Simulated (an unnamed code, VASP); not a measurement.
# WSe2: VASP beside the unnamed code

```
W Se
1.0
     3.27903    0.00000    0.00000
    -1.63951    2.83972    0.00000
     0.00000    0.00000   12.78861
W Se
2 4
Direct
  0.26530 0.61687 0.25000
  0.73470 0.38313 0.75000
  0.40098 0.71619 0.61829
  0.59902 0.28381 0.11829
  0.40098 0.71619 0.88171
  0.59902 0.28381 0.38171
```

Change from the starting cell: mode 4 (26.4 1/cm) frozen in, largest displacement +0.200 Å.

Alike in both runs: task single point; functional PBE; dispersion D3(BJ); k mesh 12 × 12 × 2; occupations gaussian, width 0.05 eV; no spin polarisation.

```csv
,VASP,unnamed code
version,VASP 6.6.1,unnamed code
potentials or method,"VASP PAW PBE potentials, release 64 (W_sv, Se)","scalar-relativistic, plane waves, PAW"
plane-wave cutoff (eV),520,420
valence electrons in the cell,52,92
```

```tsv
	VASP	unnamed code	unnamed code less VASP
gap on the k mesh at the Fermi level (eV)	0.87	0.88	+0.005
least direct gap on the mesh (eV)	1.57	1.57	+0.003
pressure (GPa)	0.5	0.1	-0.33
traceless stress, the component that is largest in VASP (GPa)	0.24	0.16	-0.083
rms of the force components (eV/Å)	0.031	0.034	+0.0030
```

Atom by atom the forces differ by 0.023 eV/Å (rms over components). VASP's potentials hold 52 valence electrons a cell and the unnamed code's 92, so a difference there can come from the potentials and not from the codes.

Spin-orbit coupling is off throughout.

Run times:

|  | VASP | unnamed code |
| --- | --- | --- |
| wall time | not given | 26 s |
| run on | 1 core | 2 threads |
| processor | Intel Xeon Platinum 8259CL (Skylake/Cascade Lake) | Intel Xeon at 2.7 GHz |
| launch command | `mpirun -np 1 vasp_std > vasp.out` | `dft run input.yaml --threads 2 --pin off --max-ram 5120MiB --backend cpu --events-out ev --progress --plain --runs-dir out` |

Each time is that of a single run on a host shared with other jobs, which can slow it. A time includes anything else that the run computed. The unnamed code was a development build. These times show the scale of the cost.
